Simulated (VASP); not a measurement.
**BeCd3S2: relaxation of cell and atoms with PBE**

BeCd3S2:

```
CELL_PARAMETERS angstrom
2.80983 -5.07556 0.00000
2.80983 5.07556 0.00000
0.00000 0.00000 4.68967
ATOMIC_POSITIONS crystal
Be 0.00000 0.00000 0.00000
Cd 0.50000 0.50000 0.50000
Cd 0.66788 0.33212 0.00000
Cd 0.33212 0.66788 0.00000
S 0.50000 0.00000 0.50000
S 0.00000 0.50000 0.50000
```

The cell was generated, and may not be a known phase.

| Property | Result |
| --- | --- |
| Program | VASP 6.6.1 |
| Task | relaxation of cell and atoms |
| Functional | PBE |
| Potentials or basis | VASP PAW PBE potentials, release 64 (Be, Cd, S) |
| Cutoff | 600 eV |
| k mesh | 8 × 8 × 8 |
| Occupations | gaussian, width 0.1 eV |
| Spin | no spin polarisation |
| Dipole correction | no |
| Further INCAR settings | ALGO = Fast; EDIFF = 1e-07; IBRION = 2; EDIFFG = -0.01; NSW = 100; ISIF = 3 |

```json
{
  "Relaxed volume": "22.80 Å³/atom",
  "Relaxed cell": "a = 5.103 Å, b = 5.103 Å, c = 6.294 Å, α = 90.00°, β = 90.00°, γ = 123.41°",
  "Space group after relaxing (to 0.1 Å)": "Cmmm (No. 65)",
  "Energy gained by relaxing": "196.8 meV/atom",
  "Ionic steps": "22",
  "Pressure after relaxing": "0.0 GPa",
  "Largest force after relaxing": "0.007 eV/Å",
  "Band gap on the k mesh": "zero (bands 25 and 26 overlap by 2.54 eV)"
}
```

Forces in eV/Å, atoms in the order of the input:
```
Be   0.000  0.000  0.000
Cd   0.000  0.000  0.000
Cd   0.000 -0.007  0.000
Cd   0.000  0.007  0.000
S    0.000  0.000  0.000
S    0.000  0.000  0.000
```

Stress tensor (GPa, compression positive):
```
 0.05  0.00  0.00
 0.00  0.02  0.00
 0.00  0.00 -0.06
```

Step by step:
| step | energy change (eV) | largest force (eV/Å) | pressure (GPa) | volume (Å³) |
| --- | --- | --- | --- | --- |
| 1 | 0.0000 | 0.0967 | 0.82 | 133.76 |
| 2 | -0.0732 | 0.0834 | -0.43 | 135.93 |
| 3 | -0.2271 | 0.0296 | -3.12 | 142.15 |
| 4 | -0.3855 | 0.2031 | -5.23 | 153.21 |
| 5 | -0.4110 | 0.2236 | -5.21 | 153.32 |
| 6 | -0.4881 | 0.2896 | -5.10 | 153.61 |
| 7 | -0.6406 | 0.4392 | -4.66 | 153.96 |
| 8 | -0.8141 | 0.8080 | -2.73 | 153.75 |
| 9 | -0.8614 | 0.7464 | -2.50 | 152.13 |
| 10 | -0.9817 | 0.5521 | -1.65 | 147.30 |
| 11 | -1.1012 | 0.1302 | 0.72 | 137.89 |
| 12 | -1.1034 | 0.0580 | 1.17 | 136.45 |
| 13 | -1.1315 | 0.0550 | 0.71 | 136.81 |
| 14 | -1.1586 | 0.3042 | -0.19 | 137.67 |
| 15 | -1.1597 | 0.2669 | -0.08 | 137.53 |
| 16 | -1.1655 | 0.2466 | -0.05 | 137.43 |
| 17 | -1.1752 | 0.1791 | 0.07 | 137.09 |
| 18 | -1.1756 | 0.1581 | 0.11 | 136.99 |
| 19 | -1.1802 | 0.0362 | -0.13 | 137.28 |
| 20 | -1.1804 | 0.0056 | -0.18 | 137.35 |
| 21 | -1.1808 | 0.0100 | 0.05 | 136.69 |
| 22 | -1.1808 | 0.0065 | 0.00 | 136.83 |

Final structure:
```cif
data_structure
_symmetry_space_group_name_H-M 'P 1'
_symmetry_Int_Tables_number 1
_cell_length_a 5.1032
_cell_length_b 5.1032
_cell_length_c 6.2939
_cell_angle_alpha 90.000
_cell_angle_beta 90.000
_cell_angle_gamma 123.410
_cell_volume 136.83
loop_
_atom_site_label
_atom_site_type_symbol
_atom_site_fract_x
_atom_site_fract_y
_atom_site_fract_z
_atom_site_occupancy
Be1 Be 0.00000 0.00000 0.00000 1
Cd1 Cd 0.50000 0.50000 0.50000 1
Cd2 Cd 0.66492 0.33508 0.00000 1
Cd3 Cd 0.33508 0.66492 0.00000 1
S1 S 0.50000 0.00000 0.50000 1
S2 S 0.00000 0.50000 0.50000 1
```

Levels at points of the mesh, in eV from the Fermi level:
```
           k point  band 22  band 23  band 24  band 25  band 26  band 27  band 28  band 29
(0.00, 0.00, 0.00)    -2.32    -1.17    -0.70     1.11     1.45     1.62     1.69     2.59
(0.50, 0.00, 0.00)    -3.28    -2.79    -1.46    -1.24    -0.68     0.69     1.92     2.12
(0.50, 0.50, 0.00)    -3.53    -0.69    -0.56    -0.18    -0.15     1.52     3.12     4.61
(0.00, 0.00, 0.50)    -2.27    -2.00    -1.04     1.20     1.23     1.48     1.49     2.29
(0.50, 0.00, 0.50)    -2.08    -1.62    -1.47    -1.25    -0.54     0.89     1.50     1.61
(0.50, 0.50, 0.50)    -1.82    -1.56    -0.13     0.54     0.95     1.83     2.00     4.15
```

Wall time 2 h on 1 thread of Oxide Virtual Turin-like Processor, on a shared host, peak memory 0.61 GiB.

Caveat: a cell axis changed by over 15 % at a fixed basis, so the end point is rough.
